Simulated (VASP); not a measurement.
# EuBi (F-43m) in VASP: single point with PBEsol

Aim: the single point of EuBi with PBEsol.

Program: VASP 6.6.1. These are calculated values, not measurements. Logs are shortened: lines on timing, memory, paths and dates and some standing lists are left out, and cuts for length are marked.

### Step 1. The cell of the first run

Symmetry: F-43m, No. 216, cubic system. Conventional cell: a = 7.280 Å, b = 7.280 Å, c = 7.280 Å, α = 90.00°, β = 90.00°, γ = 90.00°. Eu (site symmetry -43m) has 4 Bi at 3.15 Å within 4.1 Å. Within 4.1 Å of Bi (site symmetry -43m) lie 4 Eu at 3.15 Å.

### Step 2. Single point, PBEsol, collinear spin, ferromagnetic start

Contents of INCAR:

```
SYSTEM = EuBi
  ALGO = Normal
  EDIFF = 1E-6
  ENCUT = 520
  GGA = PS
  ISIF = 2
  ISMEAR = 0
  ISPIN = 2
  LASPH = .True.
  LCHARG = .True.
  LELF = .True.
  LMAXMIX = 6
  LORBIT = 11
  LREAL = .False.
  LVHAR = .True.
  LWAVE = .False.
  MAGMOM = 7.17 0
  NBANDS = 27
  NELM = 150
  PREC = Accurate
  SIGMA = 0.05
```

Contents of KPOINTS:

```
k-points
0
Gamma
  8 8 8
  0 0 0
```

Contents of POSCAR:

```
EuBi
1.0
    0.0000000000      3.6401581048      3.6401581048
    3.6401581048      0.0000000000      3.6401581048
    3.6401581048      3.6401581048      0.0000000000
Eu Bi
1 1
Direct
    0.0000000000      0.0000000000      0.0000000000
    0.2500000000      0.2500000000      0.2500000000
```

Potentials or basis: VASP PAW PBE potentials, release 64 (Eu, Bi_d).

Started as:

```sh
cat potpaw_PBE.64/Eu/POTCAR potpaw_PBE.64/Bi_d/POTCAR > POTCAR
mpirun -np 1 vasp_std > vasp.out
```

OUTCAR:

```text
SYSTEM = EuBi
   EDIFF = 1E-6
   ENCUT = 520
   GGA = PS
   ISIF = 2
   ISMEAR = 0
   ISPIN = 2
   LASPH = .True.
   LORBIT = 11
   LREAL = .False.
   NELM = 150
   PREC = Accurate

 ion  position               nearest neighbor table
   1  0.000  0.000  0.000-   2 3.15   2 3.15   2 3.15   2 3.15
   2  0.250  0.250  0.250-   1 3.15   1 3.15   1 3.15   1 3.15

  LATTYP: Found a face centered cubic cell.
 ALAT       =     7.2803162096

  Lattice vectors:

 A1 = (   0.0000000000,   3.6401581048,   3.6401581048)
 A2 = (   3.6401581048,   0.0000000000,   3.6401581048)
 A3 = (   3.6401581048,   3.6401581048,   0.0000000000)

Analysis of symmetry for initial positions (statically):
=====================================================================
 Subroutine PRICEL returns:
 Original cell was already a primitive cell.

 Routine SETGRP: Setting up the symmetry group for a
 face centered cubic supercell.

 Subroutine GETGRP returns: Found 24 space group operations
 (whereof 24 operations were pure point group operations)
 out of a pool of 48 trial point group operations.

The static configuration has the point symmetry T_d .

Analysis of symmetry for dynamics (positions and initial velocities):
=====================================================================
 Subroutine PRICEL returns:
 Original cell was already a primitive cell.

 Routine SETGRP: Setting up the symmetry group for a
 face centered cubic supercell.

 Subroutine GETGRP returns: Found 24 space group operations
 (whereof 24 operations were pure point group operations)
 out of a pool of 48 trial point group operations.

The dynamic configuration has the point symmetry T_d .

Analysis of structural, dynamic, and magnetic symmetry:
=====================================================================
 Subroutine PRICEL returns:
 Original cell was already a primitive cell.

 Routine SETGRP: Setting up the symmetry group for a
 face centered cubic supercell.

 Subroutine GETGRP returns: Found 24 space group operations
 (whereof 24 operations were pure point group operations)
 out of a pool of 48 trial point group operations.

The overall configuration has the point symmetry T_d .

 Subroutine INISYM returns: Found 24 space group operations
 (whereof 24 operations are pure point group operations),
 and found     1 'primitive' translations

----------------------------------------------------------------------------------------

                                     Primitive cell
[... 110 lines left out ...]
     AMIX     =   0.40;   BMIX     =  1.00
     AMIX_MAG =   1.60;   BMIX_MAG =  1.00
  volume/ion in A,a.u.               =      48.23       325.50
  Fermi-wavevector in a.u.,A,eV,Ry     =   1.133256  2.141543 17.473533  1.284268
  Thomas-Fermi vector in A             =   2.269958
   LORBIT       =     11    0 simple, 1 ext, 2 COOP (PROOUT), +10 PAW based schemes
   GGA     = PS    functional components
   LHFCALC =     F    Hartree Fock is set to
   AEXX    =    0.0000 exact exchange contribution
   IVDW    =     0    specifies the selected vdW correction
   LEPSILON=     F    determine dielectric tensor
   LRPA    =     F    only Hartree local field effects (RPA)
 spin polarized calculation
 Gauss-broadening in eV      SIGMA  =   0.05
  energy-cutoff  :      520.00
  volume of cell :       96.47
 maximum number of plane-waves:      2637
 NGX is ok and might be reduce to    40
   NGX = 19   NGY = 19   NGZ = 19

 number of electron      31.9999990 magnetization       6.0020666

 Free energy of the ion-electron system (eV)
  ---------------------------------------------------
  ext. energy  EPLUGINS =         0.00000000
  ---------------------------------------------------
  free energy    TOTEN  =       -16.27636701 eV

  energy without entropy =      -16.27066030  energy(sigma->0) =      -16.27351366

 E-fermi :   1.3807     XC(G=0):  -8.0743

 val. band max:        1.3777071421   @ k =  -0.3750   0.5000   0.1250
 cond. band min:       1.3858847190   @ k =   0.3750   0.0000   0.0000
 fundamental gap:      0.0081775769
 Fermi energy:         1.3806629113

 spin component 1

 k-point     1 :       0.0000    0.0000    0.0000
  band No.  band energies     occupation
      1     -39.8823      1.00000
      2     -19.7789      1.00000
      3     -19.7789      1.00000
      4     -19.7789      1.00000
      5     -19.6881      1.00000
      6     -19.6881      1.00000
[... 709 lines left out ...]
     26       6.5140      0.00000
     27       9.1382      0.00000

 [... further k-points ...]

 spin component 2

 k-point     1 :       0.0000    0.0000    0.0000
  band No.  band energies     occupation
      1     -36.9192      1.00000
      2     -19.8077      1.00000
      3     -19.8077      1.00000
      4     -19.8077      1.00000
      5     -19.7573      1.00000
      6     -19.7573      1.00000
[... 709 lines left out ...]
     26       6.9217      0.00000
     27       9.3658      0.00000

 [... further k-points ...]
[... 5 lines left out ...]
  --------------------------------------------------------------------------------------
  -------------------------------------------------------------------------------------
  Total       -0.1534964     -0.1534964     -0.1534964      0.0000000      0.0000000      0.0000000
  in kB       -2.5492836     -2.5492836     -2.5492836      0.0000000      0.0000000      0.0000000
  external PRESSURE =      -2.5492836 kB  Pullay stress =       0.0000000 kB

 VOLUME and BASIS-vectors are now :
 -----------------------------------------------------------------------------
  energy-cutoff  :      520.00
  volume of cell :       96.47
      direct lattice vectors                 reciprocal lattice vectors
     0.000000000  3.640158105  3.640158105    -0.137356671  0.137356671  0.137356671
     3.640158105  0.000000000  3.640158105     0.137356671 -0.137356671  0.137356671
     3.640158105  3.640158105  0.000000000     0.137356671  0.137356671 -0.137356671

 POSITION                                       TOTAL-FORCE (eV/Angst)
 -----------------------------------------------------------------------------------
      0.00000      0.00000      0.00000        -0.000000     -0.000000     -0.000000
      1.82008      1.82008      1.82008         0.000000      0.000000      0.000000
 -----------------------------------------------------------------------------------
    total drift:                                0.000000      0.000000      0.000000

  FREE ENERGIE OF THE ION-ELECTRON SYSTEM (eV)
  ---------------------------------------------------
  free  energy   TOTEN  =       -16.2763670137 eV

  energy  without entropy=      -16.2706603045  energy(sigma->0) =      -16.27351366

 total charge

# of ion       s       p       d       f       tot
--------------------------------------------------
    1        2.055   5.696   0.340   6.545  14.636
    2        1.446   1.672   9.873   0.000  12.991
--------------------------------------------------
tot          3.501   7.368  10.213   6.545  27.627

 magnetization (x)

# of ion       s       p       d       f       tot
--------------------------------------------------
    1       -0.004  -0.118   0.014   6.514   6.406
    2       -0.006  -0.309   0.002   0.000  -0.313
--------------------------------------------------
tot         -0.010  -0.427   0.016   6.514   6.093
```

OSZICAR:

```text
N       E                     dE             d eps       ncg     rms          rms(c)
DAV:   1     0.278518511605E+03    0.27852E+03   -0.13768E+04  4148   0.430E+03
DAV:   2     0.376870845281E+02   -0.24083E+03   -0.21663E+03  4165   0.475E+02
[... 21 lines left out ...]
DAV:  24    -0.162762846804E+02   -0.42212E-03   -0.45259E-04  4965   0.430E-01    0.128E-01
DAV:  25    -0.162763657916E+02   -0.81111E-04   -0.84086E-05  5030   0.105E-01    0.467E-02
DAV:  26    -0.162763599135E+02    0.58780E-05   -0.16019E-05  5085   0.721E-02    0.769E-02
DAV:  27    -0.162763688948E+02   -0.89812E-05   -0.15174E-05  4206   0.293E-02    0.364E-02
DAV:  28    -0.162763678303E+02    0.10644E-05   -0.10307E-06  2491   0.337E-02    0.130E-02
DAV:  29    -0.162763670137E+02    0.81660E-06   -0.10217E-06  2522   0.278E-02
   1 F= -.16276367E+02 E0= -.16273514E+02  d E =-.570671E-02  mag=     6.0016
```

stdout:

```text
POSCAR found type information on POSCAR EuBi
 POSCAR found :  2 types and       2 ions
 scaLAPACK will be used
 -----------------------------------------------------------------------------
|                                                                             |
|                                                                             |
|     You enforced a specific xc type in the INCAR file but a different       |
|     I HOPE YOU KNOW WHAT YOU ARE DOING!                                     |
|                                                                             |
 -----------------------------------------------------------------------------

 LDA part: xc-table for (Slater+PW92), standard interpolation
 POSCAR, INCAR and KPOINTS ok, starting setup
 FFT: planning ... GRIDC
 FFT: planning ... GRID_SOFT
 FFT: planning ... GRID
 WAVECAR not read
 entering main loop
```

Run time: 10 min. Hardware: 1 thread of Oxide Virtual Turin-like, shared host; peak memory 0.34 GiB.

What came out:

- Free energy: -16.2764 eV
- Pressure: -0.3 GPa
- Band gap on the k mesh: zero (filled and empty bands overlap)
- Net moment: 6.00 μB per cell
- Site moments: Eu +6.41; Bi -0.31 μB
- Valence electrons inside the program's atomic spheres: Eu 14.64; Bi 12.99

Caveat: the PAW data sets were made with another functional, which shifts forces and pressure a little; spin-orbit coupling is left out, which moves the levels of the heavy elements; without U or exact exchange the f levels are misplaced, which can close gaps and shift moments and volumes.
